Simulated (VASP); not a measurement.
A run of VASP 6.6.1 is set up as follows.

File INCAR:

```
PREC = Accurate
ENCUT = 690
EDIFF = 1E-6
ISMEAR = -1
SIGMA = 0.05
LREAL = False
LASPH = True
NELM = 200
ALGO = Normal
ISIF = 2
LWAVE = False
LCHARG = True
ISPIN = 2
MAGMOM = 2 2 2 2
LORBIT = 11
LMAXMIX = 4
GGA = RE
LELF = True
LVHAR = True
NBANDS = 46
GGA_COMPAT = False
```

The input KPOINTS:

```
regular mesh
0
Gamma
  12 12 4
```

Contents of POSCAR:

```
Co
1.0
    2.4705617809      0.0000000000      0.0000000000
   -1.2352808905      2.1395692639      0.0000000000
    0.0000000000      0.0000000000      8.0882338000
Co
4
Direct
    0.6666666667      0.3333333333      0.7500000000
    0.0000000000      0.0000000000      0.5000000000
    0.3333333333      0.6666666667      0.2500000000
    0.0000000000      0.0000000000      0.0000000000
```

Potentials or basis: VASP PAW PBE potentials, release 64 (Co_sv).

Launch:

```console
$ cat potpaw_PBE.64/Co_sv/POTCAR > POTCAR
$ mpirun -np 1 vasp_std > vasp.out
```

Task: Estimate the net moment.

Result: 6.65 μB per cell.

Task: Predict the pressure.

Result: 7.6 GPa.

Task: Estimate the site moments.

Result: Co +1.74, +1.72 (each value once) μB.

Stress tensor (GPa, compression positive):
```
8.95 0.00 0.00
0.00 8.95 0.00
0.00 0.00 5.03
```

Caveat: the cell stands under pressure; the PAW data sets were made with another functional, which shifts forces and pressure a little.

The revPBE single point behind this (4 atoms in its input) needed 3.7 min on one MPI rank of Intel Xeon Platinum 8559C (Emerald Rapids). The host was shared, so the time is rough.
